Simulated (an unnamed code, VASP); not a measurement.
**One calculation of CsCdCl3, two programs**

```
Cs Cd Cl
1.0
     5.11217    0.00000    0.00000
     0.00000    5.11217    0.00000
     0.00000    0.00000    5.41890
Cs Cd Cl
1 1 3
Direct
  0.00000 0.00000 0.00000
  0.50000 0.50000 0.50000
  0.00000 0.50000 0.50000
  0.50000 0.00000 0.50000
  0.50000 0.50000 0.00000
```

Change from the starting cell: strain along c alone, the other axes held, atoms relaxed: +6.0 %.

Alike in both runs: task single point; functional LDA; k mesh 6 × 6 × 6; occupations gaussian, width 0.02 eV; no spin polarisation.

```csv
,VASP,unnamed code
version,VASP 6.6.1,unnamed code
potentials or method,"VASP PAW LDA potentials, release 64 (Cs_sv, Cd, Cl)","scalar-relativistic, plane waves, PAW"
plane-wave cutoff (eV),520,420
valence electrons in the cell,42,50
```

VASP gave:

| Property | Result |
| --- | --- |
| gap on the k mesh at the Fermi level (eV) | 1.42 |
| least direct gap on the mesh (eV) | 2.09 |
| pressure (GPa) | -1.7 |
| traceless stress, the component that is largest in VASP (GPa) | -1.50 |

Task: What did the unnamed code give for the same quantities?

Result: gap on the k mesh at the Fermi level (eV): 1.40; least direct gap on the mesh (eV): 2.07; pressure (GPa): -1.9; traceless stress, the component that is largest in VASP (GPa): -1.42.

LDA's correlation is that of Perdew and Zunger in VASP and of Perdew and Wang (1992) in the unnamed code. VASP's potentials hold 42 valence electrons a cell and the unnamed code's 50, so a difference there can come from the potentials and not from the codes.

Neither program's run includes spin-orbit coupling.

Time and hardware:

- unnamed code: 7.7 s of wall time on 1 thread of an Arm Neoverse V2, started by `dft run input.yaml --threads 1 --pin off --max-ram 2560MiB --backend cpu --events-out ev --progress --plain --runs-dir out`.

Each time is that of a single run on a host shared with other jobs, which can slow it. A time includes anything else that the run computed. The unnamed code was a development build. These times show the scale of the cost.
